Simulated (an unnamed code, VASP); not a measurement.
Given: the input of a run of VASP 6.6.1 on Cd.

INCAR

```
ALGO = Normal
EDIFF = 1E-7
ENCUT = 520
GGA = PE
ISIF = 2
ISMEAR = -1
LASPH = True
LCHARG = True
LELF = True
LREAL = False
LVHAR = True
LWAVE = False
NBANDS = 32
NELM = 60
PREC = Accurate
SIGMA = 0.05
```

KPOINTS

```
k-points
0
Gamma
  10 10 3
```

Contents of POSCAR:

```
Cd
1.0
    3.0512643016      0.0000000000      0.0000000000
   -1.5256321508      2.6424723989      0.0000000000
    0.0000000000      0.0000000000     10.2897637740
Cd
4
Direct
    0.6666666667      0.3333333333      0.7500000000
    0.0000000000      0.0000000000      0.5000000000
    0.3333333333      0.6666666667      0.2500000000
    0.0000000000      0.0000000000      0.0000000000
```

Potentials or basis: VASP PAW PBE potentials, release 64 (Cd).

Launch:

```console
$ cat potpaw_PBE.64/Cd/POTCAR > POTCAR
$ mpirun -np 1 vasp_std > vasp.out
```

Problem. Translate it to the unnamed code. Potentials there: unnamed-code PAW.

Solution. As run (the cutoff follows the program's own potentials):

The input input.yaml:

```yaml
crystal:
  lattice:
    - [3.0512643016, 0.0, 0.0]
    - [-1.5256321508, 2.6424723989, 0.0]
    - [0.0, 0.0, 10.289763774]
  atoms:
    - { symbol: Cd, position: [0.6666666667, 0.3333333333, 0.75] }
    - { symbol: Cd, position: [0.0, 0.0, 0.5] }
    - { symbol: Cd, position: [0.3333333333, 0.6666666667, 0.25] }
    - { symbol: Cd, position: [0.0, 0.0, 0.0] }
hamiltonian:
  xc: pbe
  pseudopotentials: { kind: paw }
kpoints:
  mp_grid: { grid: [10, 10, 3] }
scf:
  occupations: { method: fermi_dirac, width: 0.05 }
output:
  forces: true
  stress: true
  eigenvalues: true
```

Potentials or basis: unnamed-code PAW.

Run with:

```console
$ dft run input.yaml --threads 2 --pin off --max-ram 5120MiB --backend cpu --events-out ev --progress --plain --runs-dir out
```

Both were run:

|  | VASP | unnamed code | unnamed code less VASP |
| --- | --- | --- | --- |
| gap on the k mesh at the Fermi level (eV) | none | none | - |
| pressure (GPa) | 5.7 | 5.3 | -0.38 |

A gap of «none» marks a metal or a gap that the smearing closes. VASP's potentials hold 48 valence electrons a cell and the unnamed code's 80, so a difference there can come from the potentials and not from the codes.

Cost of the runs:

- unnamed code: 1.9 s of wall time on 2 threads of an Arm Neoverse V2, started by `dft run input.yaml --threads 2 --pin off --max-ram 5120MiB --backend cpu --events-out ev --progress --plain --runs-dir out`.

Each run was timed once on a shared host, so it is rough. A run may also have computed things that aren't shown. The unnamed code was a development build.
